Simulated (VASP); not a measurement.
Runs of VASP 6.6.1 on GaP. The structure is that of space group F-43m (No. 216), or close to it. The cells are those of the table. 

```tsv
level	cell	smearing	gap on the mesh (eV)	pressure (GPa)
r2SCAN	a = 3.854, b = 3.854, c = 3.810 Å, angles 60.4, 60.4, 60.8°, 2 atoms	gaussian 0.01 eV	(b)	(a)
r2SCAN	a = 3.666 Å, angles 60.0°, 2 atoms	gaussian 0.01 eV	1.56	18.3
PBE	a = 3.666 Å, angles 60.0°, 2 atoms	fermi-dirac 0.02 eV	1.30	20.5
PBE	a = 3.854, b = 3.878, c = 3.878 Å, angles 59.6, 60.2, 60.2°, 2 atoms	fermi-dirac 0.02 eV	1.60	1.4
```

Alike in all rows: task single point; potentials or basis VASP PAW PBE potentials, release 64 (Ga_d, P); no spin polarisation; k mesh 8 × 8 × 8; cutoff (eV) 520.

Q: Estimate the missing entries.

A: (a) 0.0; (b) 1.70.

Caveats: the PAW data sets were made with another functional, which shifts forces and pressure a little (some runs).

A k mesh can miss the band edges, and the runs leave out spin-orbit coupling on Ga.

Time and hardware: 4 timed runs behind this (inputs of 2 atoms) took 34 s to 5.5 min of wall time each, on one MPI rank of AMD EPYC 7R13 (Zen 3) or Intel Xeon Platinum 8259CL (Skylake/Cascade Lake). The hosts were shared, so the times are rough.
